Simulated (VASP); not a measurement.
Crystal: Sn2Sb3Te.

```
Sn Sb Te
1.0
     4.81915    0.00000    0.00000
    -2.40958    4.17351    0.00000
     0.00000    0.00000   11.00224
Sn Sb Te
2 3 1
Direct
  0.33333 0.66667 0.32417
  0.66667 0.33333 0.67583
  0.00000 0.00000 0.28923
  0.00000 0.00000 0.71077
  0.00000 0.00000 0.00000
  0.00000 0.00000 0.50000
```

The cell was generated, and may not be a known phase.

| Quantity | Value |
| --- | --- |
| Program | VASP 6.6.1 |
| Task | relaxation of cell and atoms |
| Functional | PBE |
| Potentials or basis | VASP PAW PBE potentials, release 64 (Sn_d, Sb, Te) |
| Cutoff | 600 eV |
| k mesh | 4 × 4 × 2 |
| Occupations | gaussian, width 0.2 eV |
| Spin | no spin polarisation |

At the start: pressure 15.1 GPa; volume 36.88 Å³/atom.

Question: How do energy, volume and symmetry change on relaxing?

Answer: Over 18 steps the energy falls by 1116.1 meV/atom and the volume is 36.25 Å³/atom (-1.7 %); space group P-3m1 (No. 164, to 0.1 Å) before and after.

The path:
```
step  energy change (eV)  largest force (eV/Å)  pressure (GPa)  volume (Å³)
   1              0.0000               10.5142           15.09       221.29
   2             -3.4419                0.0364           -4.96       346.89
   3             -5.0984                1.1449           -2.17       280.94
   4             -5.1049                1.2084           -1.99       279.13
   5             -5.1073                1.3295           -1.66       275.92
   6             -5.4224                1.4508           -0.92       260.92
   7             -5.8815                1.6479            3.52       219.16
   8             -6.0088                1.4655            3.50       217.36
   9             -6.3059                0.7983            3.51       211.94
  10             -6.3251                1.1582            4.53       201.11
  11             -6.4321                0.4455            3.77       206.62
  12             -6.6229                0.3086            1.70       213.16
  13             -6.6789                0.1132           -0.79       223.24
  14             -6.6882                0.1630           -0.20       220.57
  15             -6.6883                0.1683           -0.14       220.29
  16             -6.6896                0.1563           -0.12       220.01
  17             -6.6931                0.1198           -0.08       219.18
  18             -6.6965                0.0457            0.03       217.52
```

Final structure:
```xyz
6
Lattice="4.4114 0.0000 0.0000 -2.2057 3.8204 0.0000 0.0000 0.0000 12.9068" Properties=species:S:1:pos:R:3 pbc="T T T"
Sn    0.0000    2.5469    4.3910
Sn    2.2057    1.2735    8.5158
Sb    0.0000    0.0000    2.8193
Sb    0.0000    0.0000   10.0875
Sb    0.0000    0.0000    0.0000
Te    0.0000    0.0000    6.4534
```

Caveat: the k points lie up to 0.41 Å⁻¹ apart in the final cell, too coarse for converged energies and pressures of a metal; a cell axis changed by over 15 % at a fixed basis, so the end point is rough; an odd number of electrons without spin polarisation forces a metal; a magnetic or distorted state may lie lower; the relaxation stopped at a loose force limit of 0.08 eV/Å, so its end isn't a converged minimum.

The PBE cell relaxation behind this (6 atoms in its input) took 44 min on one MPI rank of Intel Xeon Platinum 8259CL (Skylake/Cascade Lake). The command was `mpirun -np 1 vasp_std > vasp.out`. The host was shared, so the time is rough.
